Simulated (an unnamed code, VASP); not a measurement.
One calculation of Fe, two programs

Contents of INCAR:

```
SYSTEM = Fe
  PREC = Accurate
  ENCUT = 600
  EDIFF = 1E-6
  ISMEAR = -1
  SIGMA = 0.1
  LREAL = .False.
  LASPH = .True.
  NELM = 120
  ALGO = Normal
  ISIF = 2
  LWAVE = .False.
  LCHARG = .True.
  GGA = PE
  LELF = .True.
  LVHAR = .True.
  NBANDS = 10
  GGA_COMPAT = .False.
```

The input KPOINTS:

```
regular mesh
0
Gamma
  15 15 15
  0 0 0
```

Contents of POSCAR:

```
Fe
1.0
    2.2691808551      0.0000000000      0.0000000000
    0.0000000000      2.2691808551      0.0000000000
    0.0000000000      0.0000000000      2.2691808551
Fe
1
Direct
    0.0000000000      0.0000000000      0.0000000000
```

Input for the unnamed code:

```yaml
crystal:
  lattice:
    - [2.2691808551, 0.0, 0.0]
    - [0.0, 2.2691808551, 0.0]
    - [0.0, 0.0, 2.2691808551]
  atoms:
    - { symbol: Fe, position: [0.0, 0.0, 0.0] }
hamiltonian:
  xc: pbe
  pseudopotentials:
    kind: paw
    paw:
      Fe: "pseudopotentials/Fe.paw"
basis:
  ecutwfc: 420
  fft_grid_basis: typed
kpoints:
  mp_grid: { grid: [15, 15, 15], shift: [0, 0, 0] }
magnetization:
  spin_polarized: false
scf:
  occupations: { method: fermi_dirac, width: 0.1 }
  lower_state_search: "off"
output:
  stress: true
```

Alike in both runs: task single point; functional PBE; k mesh 15 × 15 × 15; occupations fermi-dirac, width 0.1 eV; no spin polarisation.

|  | VASP | unnamed code |
| --- | --- | --- |
| version | VASP 6.6.1 | unnamed code |
| potentials or method | VASP PAW PBE potentials, release 64 (Fe) | plane waves (420 eV) with PAW, scalar-relativistic |
| plane-wave cutoff (eV) | 600 | 420 |
| valence electrons in the cell | 8 | 16 |

VASP gave:

| Property | Result |
| --- | --- |
| pressure (GPa) | -0.9 |

**Question.** Which values does the unnamed code return?

**Answer.** Pressure (GPa): 0.0.

With one functional, cell and mesh, what is left measures potentials, basis and numerics. VASP's potentials hold 8 valence electrons a cell and the unnamed code's 16, so a difference there can come from the potentials and not from the codes.
